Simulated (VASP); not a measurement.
# Ga2S (P2/c) in VASP: further runs

The runs below take Ga2S through single point, with PBE.

Everything below comes from runs of VASP 6.6.1. Logs are shortened: lines on timing, memory, paths and dates and some standing lists are left out, and cuts for length are marked.

### Step 1. The cell of the first run

It takes space group P2/c (No. 13, monoclinic). Conventional cell: a = 5.535 Å, b = 4.733 Å, c = 7.047 Å, α = 90.00°, β = 129.28°, γ = 90.00°. Within 3.3 Å of Ga (site symmetry 1) lie 2 S at 2.46 to 2.47 Å and 2 Ga at 2.50 to 2.51 Å. S (site symmetry 2) has 4 Ga at 2.46 to 2.47 Å within 3.3 Å.

The cell was generated, and may not be a known phase.

### Step 2. Single point, PBE

INCAR reads:

```
ALGO = Normal
EDIFF = 1E-6
ENCUT = 520
GGA = PE
ISIF = 2
ISMEAR = 0
LASPH = True
LCHARG = False
LREAL = False
LWAVE = False
NBANDS = 41
NELM = 100
PREC = Accurate
SIGMA = 0.15
```

KPOINTS reads:

```
k-points
0
Gamma
  3 3 2
```

POSCAR reads:

```
Ga2S
1.0
    5.5151133338      0.0000000000     -0.4633244988
    0.0000000000      4.7333466271      0.0000000000
   -3.9887477622      0.0000000000      5.8092439144
Ga S
4 2
Direct
    0.7076762017      0.8136885356      0.6061747778
    0.2923237983      0.8136885356      0.8938252222
    0.2923237983      0.1863114644      0.3938252222
    0.7076762017      0.1863114644      0.1061747778
    0.5000000000      0.5034147709      0.2500000000
    0.5000000000      0.4965852291      0.7500000000
```

Potentials or basis: VASP PAW PBE potentials, release 64 (Ga_d, S).

The run is started by

```bash
$ cat potpaw_PBE.64/Ga_d/POTCAR potpaw_PBE.64/S/POTCAR > POTCAR
$ mpirun -np 1 vasp_std > vasp.out
```

OUTCAR:

```text
EDIFF = 1E-6
   ENCUT = 520
   GGA = PE
   ISIF = 2
   ISMEAR = 0
   LASPH = True
   LREAL = False
   NELM = 100
   PREC = Accurate

 ion  position               nearest neighbor table
   1  0.708  0.814  0.606-   6 2.46   5 2.47   2 2.50   3 2.51
   2  0.292  0.814  0.894-   6 2.46   5 2.47   1 2.50   4 2.51
   3  0.292  0.186  0.394-   5 2.46   6 2.47   4 2.50   1 2.51
   4  0.708  0.186  0.106-   5 2.46   6 2.47   3 2.50   2 2.51
   5  0.500  0.503  0.250-   3 2.46   4 2.46   1 2.47   2 2.47
   6  0.500  0.497  0.750-   1 2.46   2 2.46   3 2.47   4 2.47

  LATTYP: Found a simple monoclinic cell.
 ALAT       =     5.5345410538
 B/A-ratio  =     0.8552374228
 C/A-ratio  =     1.0045195162
 COS(beta)  =    -0.1930862616

  Lattice vectors:

 A1 = (   5.5151133338,   0.0000000000,  -0.4633244988)
 A2 = (   0.0000000000,  -4.7333466271,   0.0000000000)
 A3 = (  -1.5263655716,   0.0000000000,  -5.3459194156)

Analysis of symmetry for initial positions (statically):
=====================================================================
 Subroutine PRICEL returns:
 Original cell was already a primitive cell.

 Routine SETGRP: Setting up the symmetry group for a
 simple monoclinic supercell.

 Subroutine GETGRP returns: Found  4 space group operations
 (whereof  2 operations were pure point group operations)
 out of a pool of  4 trial point group operations.

The static configuration has the point symmetry S_2 .
 The point group associated with its full space group is C_2h.

Analysis of symmetry for dynamics (positions and initial velocities):
=====================================================================
 Subroutine PRICEL returns:
 Original cell was already a primitive cell.

 Routine SETGRP: Setting up the symmetry group for a
 simple monoclinic supercell.

 Subroutine GETGRP returns: Found  4 space group operations
 (whereof  2 operations were pure point group operations)
 out of a pool of  4 trial point group operations.

The dynamic configuration has the point symmetry S_2 .
 The point group associated with its full space group is C_2h.

 Subroutine INISYM returns: Found  4 space group operations
 (whereof  2 operations are pure point group operations),
 and found     1 'primitive' translations

----------------------------------------------------------------------------------------

                                     Primitive cell

  volume of cell :     142.9024

  direct lattice vectors                    reciprocal lattice vectors
     5.515113334  0.000000000 -0.463324499     0.192419255  0.000000000  0.132119065
     0.000000000  4.733346627  0.000000000     0.000000000  0.211267012  0.000000000
    -3.988747762  0.000000000  5.809243914     0.015346671  0.000000000  0.182676785

  length of vectors
     5.534541054  4.733346627  7.046802365     0.233410833  0.211267012  0.183320288

  position of ions in fractional coordinates (direct lattice)
     0.707676202  0.813688536  0.606174778
     0.292323798  0.813688536  0.893825222
     0.292323798  0.186311464  0.393825222
     0.707676202  0.186311464  0.106174778
     0.500000000  0.503414771  0.250000000
     0.500000000  0.496585229  0.750000000

  ion indices of the primitive-cell ions
   primitive index   ion index
                 1           1
                 2           2
                 3           3
                 4           4
                 5           5
                 6           6

----------------------------------------------------------------------------------------

 KPOINTS: k-points

Automatic generation of k-mesh.
 Grid dimensions read from file:
 generate k-points for:    3    3    2

 Generating k-lattice:

  Cartesian coordinates                     Fractional coordinates (reciprocal lattice)
     0.064139752  0.000000000  0.044039688     0.333333333  0.000000000  0.000000000
     0.000000000  0.070422337  0.000000000     0.000000000  0.333333333  0.000000000
     0.007673335  0.000000000  0.091338392     0.000000000  0.000000000  0.500000000

  Length of vectors
     0.077803611  0.070422337  0.091660144

  Shift w.r.t. Gamma in fractional coordinates (k-lattice)
     0.000000000  0.000000000  0.000000000

 Subroutine IBZKPT returns following result:
 ===========================================

 Found      8 irreducible k-points:

 Following reciprocal coordinates:
            Coordinates               Weight
  0.000000  0.000000  0.000000      1.000000
  0.333333  0.000000  0.000000      2.000000
  0.000000  0.333333  0.000000      2.000000
  0.333333  0.333333  0.000000      4.000000
  0.000000  0.000000  0.500000      1.000000
  0.333333  0.000000  0.500000      2.000000
  0.000000  0.333333  0.500000      2.000000
  0.333333  0.333333  0.500000      4.000000
   k-points           NKPTS =      8   k-points in BZ     NKDIM =      8   number of bands    NBANDS=     41
   number of dos      NEDOS =    301   number of ions     NIONS =      6
   total plane-waves  NPLWV =  81648
   dimension x,y,z NGX =    42 NGY =   36 NGZ =   54
   dimension x,y,z NGXF=    84 NGYF=   72 NGZF=  108
   ions per type =               4   2
   NGX,Y,Z   is equivalent  to a cutoff of  12.62, 12.64, 12.74 a.u.
   NGXF,Y,Z  is equivalent  to a cutoff of  25.23, 25.29, 25.48 a.u.
 SYSTEM =  unknown system
   PREC   = accura    normal or accurate (medium, high low for compatibility)
   ISTART =      0    job   : 0-new  1-cont  2-samecut
   ICHARG =      2    charge: 1-file 2-atom 10-const
   ISPIN  =      1    spin polarized calculation?
   LNONCOLLINEAR =      F non collinear calculations
   LSORBIT =      F    spin-orbit coupling
   LASPH  =      T    aspherical Exc in radial PAW
   ENCUT  =  520.0 eV  38.22 Ry    6.18 a.u.  10.29  8.80 13.10*2*pi/ulx,y,z
   NELM   =    100;   NELMIN=  2; NELMDL= -5     # of ELM steps
   EDIFF  = 0.1E-05   stopping-criterion for ELM
   LREAL  =      F    real-space projection
   EDIFFG = 0.1E-04   stopping-criterion for IOM
   NSW    =      0    number of steps for IOM
   IBRION =     -1    ionic relax: 0-MD 1-quasi-New 2-CG
   NFREE  =      0    steps in history (QN), initial steepest desc. (CG)
   ISIF   =      2    stress and relaxation
   ISYM   =      2    0-nonsym 1-usesym 2-fastsym
   POTIM  = 0.5000    time-step for ionic-motion
   TEBEG  =    0.0;   TEEND  =   0.0 temperature during run
   PSTRESS=    0.0 pullay stress
   NELECT =      64.0000    total number of electrons
   NUPDOWN=      -1.0000    fix difference up-down
   EMIN   =  10.00;   EMAX   =-10.00  energy-range for DOS
   EFERMI =   0.00;   METHOD = LEGACY
   ISMEAR =     0;   SIGMA  =   0.15  broadening in eV -4-tet -1-fermi 0-gaus
   EFERMI_NEDOS =   21; number of points for ismear=-14 and -15
   IALGO  =     38    algorithm
   IMIX   =      4    mixing-type and parameters
     AMIX     =   0.40;   BMIX     =  1.00
     AMIX_MAG =   1.60;   BMIX_MAG =  1.00
  volume/ion in A,a.u.               =      23.82       160.73
  Fermi-wavevector in a.u.,A,eV,Ry     =   1.252531  2.366940 21.345269  1.568833
  Thomas-Fermi vector in A             =   2.386427
   LORBIT       =      0    0 simple, 1 ext, 2 COOP (PROOUT), +10 PAW based schemes
   GGA     = PE    functional components
   LHFCALC =     F    Hartree Fock is set to
   AEXX    =    0.0000 exact exchange contribution
   IVDW    =     0    specifies the selected vdW correction
   LEPSILON=     F    determine dielectric tensor
   LRPA    =     F    only Hartree local field effects (RPA)
 non-spin polarized calculation
 Gauss-broadening in eV      SIGMA  =   0.15
  energy-cutoff  :      520.00
  volume of cell :      142.90
 maximum number of plane-waves:      3867
 NGX is ok and might be reduce to    42

 number of electron      64.0000011 magnetization

 Free energy of the ion-electron system (eV)
  ---------------------------------------------------
  ext. energy  EPLUGINS =         0.00000000
  ---------------------------------------------------
  free energy    TOTEN  =       -21.82342522 eV

  energy without entropy =      -21.82121883  energy(sigma->0) =      -21.82232202

 E-fermi :   3.5441     XC(G=0):  -9.1292

 val. band max:        3.2934641480   @ k =   0.3333   0.3333   0.0000
 cond. band min:       3.7661153902   @ k =   0.3333   0.0000   0.0000
 fundamental gap:      0.4726512422
 Fermi energy:         3.5440735019

 k-point     1 :       0.0000    0.0000    0.0000
  band No.  band energies     occupation
      1     -11.5525      2.00000
      2     -11.5300      2.00000
      3     -11.4265      2.00000
      4     -11.3557      2.00000
      5     -11.3352      2.00000
      6     -11.3351      2.00000
[... 33 lines left out ...]
     40       9.2711      0.00000
     41       9.5448      0.00000

 k-point     2 :       0.3333    0.0000    0.0000
  band No.  band energies     occupation
      1     -11.5667      2.00000
      2     -11.4776      2.00000
      3     -11.4396      2.00000
      4     -11.3937      2.00000
      5     -11.3564      2.00000
      6     -11.3455      2.00000
[... 33 lines left out ...]
     40       8.5952      0.00000
     41       9.8579      0.00000

 k-point     3 :       0.0000    0.3333    0.0000
  band No.  band energies     occupation
      1     -11.5547      2.00000
      2     -11.4966      2.00000
      3     -11.4254      2.00000
      4     -11.3643      2.00000
      5     -11.3459      2.00000
      6     -11.3200      2.00000
[... 33 lines left out ...]
     40       8.2378      0.00000
     41       9.7402      0.00000

 k-point     4 :       0.3333    0.3333    0.0000
  band No.  band energies     occupation
      1     -11.5939      2.00000
      2     -11.4446      2.00000
      3     -11.4283      2.00000
      4     -11.3676      2.00000
      5     -11.3497      2.00000
      6     -11.3464      2.00000
[... 33 lines left out ...]
     40       9.3764      0.00000
     41       9.4427      0.00000

 k-point     5 :       0.0000    0.0000    0.5000
  band No.  band energies     occupation
      1     -11.5248      2.00000
      2     -11.5248      2.00000
      3     -11.4036      2.00000
      4     -11.4036      2.00000
      5     -11.3587      2.00000
      6     -11.3587      2.00000
[... 33 lines left out ...]
     40       8.3449      0.00000
     41       9.3946      0.00000

 k-point     6 :       0.3333    0.0000    0.5000
  band No.  band energies     occupation
      1     -11.5537      2.00000
      2     -11.4896      2.00000
      3     -11.4253      2.00000
      4     -11.4197      2.00000
      5     -11.3563      2.00000
      6     -11.3426      2.00000
[... 33 lines left out ...]
     40       8.7473      0.00000
     41       8.9624      0.00000

 k-point     7 :       0.0000    0.3333    0.5000
  band No.  band energies     occupation
      1     -11.5230      2.00000
      2     -11.5230      2.00000
      3     -11.4174      2.00000
      4     -11.4174      2.00000
      5     -11.3535      2.00000
      6     -11.3535      2.00000
[... 33 lines left out ...]
     40       8.7460      0.00000
     41      10.0530      0.00000

 k-point     8 :       0.3333    0.3333    0.5000
  band No.  band energies     occupation
      1     -11.5488      2.00000
      2     -11.4943      2.00000
      3     -11.4430      2.00000
      4     -11.4165      2.00000
      5     -11.3487      2.00000
      6     -11.3304      2.00000
[... 33 lines left out ...]
     40       9.0334      0.00000
     41       9.1161      0.00000

------------------------ aborting loop because EDIFF is reached ----------------------------------------

  FORCE on cell =-STRESS in cart. coord.  units (eV):
  Direction    XX          YY          ZZ          XY          YZ          ZX
  --------------------------------------------------------------------------------------
  -------------------------------------------------------------------------------------
  Total        0.5514964      0.7013622      0.3035487      0.0000000      0.0000000      0.0441549
  in kB        6.1832081      7.8634578      3.4032947      0.0000000      0.0000000      0.4950508
  external PRESSURE =       5.8166536 kB  Pullay stress =       0.0000000 kB

 VOLUME and BASIS-vectors are now :
 -----------------------------------------------------------------------------
  energy-cutoff  :      520.00
  volume of cell :      142.90
      direct lattice vectors                 reciprocal lattice vectors
     5.515113334  0.000000000 -0.463324499     0.192419255  0.000000000  0.132119065
     0.000000000  4.733346627  0.000000000     0.000000000  0.211267012  0.000000000
    -3.988747762  0.000000000  5.809243914     0.015346671  0.000000000  0.182676785

 POSITION                                       TOTAL-FORCE (eV/Angst)
 -----------------------------------------------------------------------------------
      1.48504      3.85147      3.19353         0.054831     -0.014063     -0.037763
     -1.95304      3.85147      5.05701        -0.054831     -0.014063      0.037763
      0.04133      0.88188      2.15239        -0.054831      0.014063      0.037763
      3.47941      0.88188      0.28891         0.054831      0.014063     -0.037763
      1.76037      2.38284      1.22065        -0.000000      0.013587      0.000000
     -0.23400      2.35051      4.12527         0.000000     -0.013587     -0.000000
 -----------------------------------------------------------------------------------
    total drift:                                0.000000      0.000000     -0.000000

  FREE ENERGIE OF THE ION-ELECTRON SYSTEM (eV)
  ---------------------------------------------------
  free  energy   TOTEN  =       -21.8234252154 eV

  energy  without entropy=      -21.8212188305  energy(sigma->0) =      -21.82232202
```

It took 61 s on 1 thread of Intel Xeon Platinum 8259CL at 2.50GHz (Skylake/Cascade Lake), shared host; peak memory 0.27 GiB.

Results:

```yaml
Free_energy: -21.8234 eV
Pressure: 0.6 GPa
Largest_force: 0.068 eV/Å
Band_gap_on_the_k_mesh: 0.47 eV (least direct gap 1.13 eV)
```

Forces on the atoms (eV/Å):
```
Ga   0.055 -0.014 -0.038
Ga  -0.055 -0.014  0.038
Ga  -0.055  0.014  0.038
Ga   0.055  0.014 -0.038
S    0.000  0.014  0.000
S    0.000 -0.014  0.000
```

Caveat: the k points lie up to 0.49 Å⁻¹ apart. A k mesh can miss the band edges.

### Step 3. Single point, PBE

INCAR is that of step 2.

KPOINTS is that of step 2.

POSCAR is that of step 2.

Potentials or basis: VASP PAW PBE potentials, release 64 (Ga_d, S).

The run is started by

```bash
$ cat potpaw_PBE.64/Ga_d/POTCAR potpaw_PBE.64/S/POTCAR > POTCAR
$ mpirun -np 1 vasp_std > vasp.out
```

Run time: 36 s. Hardware: 1 thread of AMD EPYC 9R45 (Zen 5), shared host; peak memory 0.24 GiB.

It converged, with:

| Quantity | Value |
| --- | --- |
| Free energy | -21.8234 eV |
| Pressure | 0.6 GPa |
| Largest force | 0.068 eV/Å |
| Band gap on the k mesh | 0.47 eV (least direct gap 1.13 eV) |

Forces in eV/Å, atoms in the order of the input:
```
Ga   0.055 -0.014 -0.038
Ga  -0.055 -0.014  0.038
Ga  -0.055  0.014  0.038
Ga   0.055  0.014 -0.038
S    0.000  0.014  0.000
S    0.000 -0.014  0.000
```

Stress tensor (GPa, compression positive):
```
0.62 0.00 0.05
0.00 0.79 0.00
0.05 0.00 0.34
```

Levels at points of the mesh, in eV from the valence-band top:
```
           k point  band 28  band 29  band 30  band 31  band 32  band 33  band 34  band 35  band 36  band 37
(0.00, 0.00, 0.00)    -3.13    -2.71    -2.56    -1.31    -0.80     0.90     1.76     2.42     3.40     3.80
(0.00, 0.00, 0.50)    -3.62    -2.67    -2.67    -0.78    -0.78     2.71     2.71     3.00     3.00     3.62
```

Caveat: the k points lie up to 0.49 Å⁻¹ apart.
